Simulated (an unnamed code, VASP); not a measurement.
## Two plane-wave programs on SbTe2O3

```
CELL_PARAMETERS angstrom
-2.39513 2.39513 4.54563
2.39513 -2.39513 4.54563
2.39513 2.39513 -4.54563
ATOMIC_POSITIONS crystal
Sb 0.50000 0.50000 0.00000
Te 0.75000 0.25000 0.50000
Te 0.25000 0.75000 0.50000
O 0.50000 0.00000 0.50000
O 0.00000 0.50000 0.50000
O 0.00000 0.00000 0.00000
```

Alike in both runs: functional PBE; k mesh 6 × 6 × 6; occupations gaussian, width 0.1 eV; no spin polarisation.

The unnamed code relaxed the structure, and its values are those at the end. VASP's run is a single point on that final structure, the one shown.

|  | VASP | unnamed code |
| --- | --- | --- |
| version | VASP 6.6.1 | unnamed code |
| potentials or method | VASP PAW PBE potentials, release 64 (Sb, Te, O) | scalar-relativistic, plane waves, PAW |
| plane-wave cutoff (eV) | 520 | 420 |
| valence electrons in the cell | 35 | 65 |

```tsv
	VASP	unnamed code	unnamed code less VASP
gap on the k mesh at the Fermi level (eV)	none	none	-
pressure (GPa)	-0.4	0.1	+0.47
```

A gap of «none» marks a metal or a gap that the smearing closes. The functional is the same, so the differences come from potentials, cutoffs and numerics. VASP's potentials hold 35 valence electrons a cell and the unnamed code's 65, so a difference there can come from the potentials and not from the codes.

Neither program's run includes spin-orbit coupling.

Time and hardware:

- unnamed code: 30 s of wall time on 1 thread of an Intel Xeon at 2.5 GHz (Skylake/Cascade Lake), started by `dft run input.yaml --threads 1 --pin off --max-ram 2560MiB --backend cpu --events-out ev --progress --plain --runs-dir out`.

Each time is that of a single run on a host shared with other jobs, which can slow it. The unnamed code's time covers its whole relaxation, of 2 steps. The unnamed code was a development build. These times show the scale of the cost.
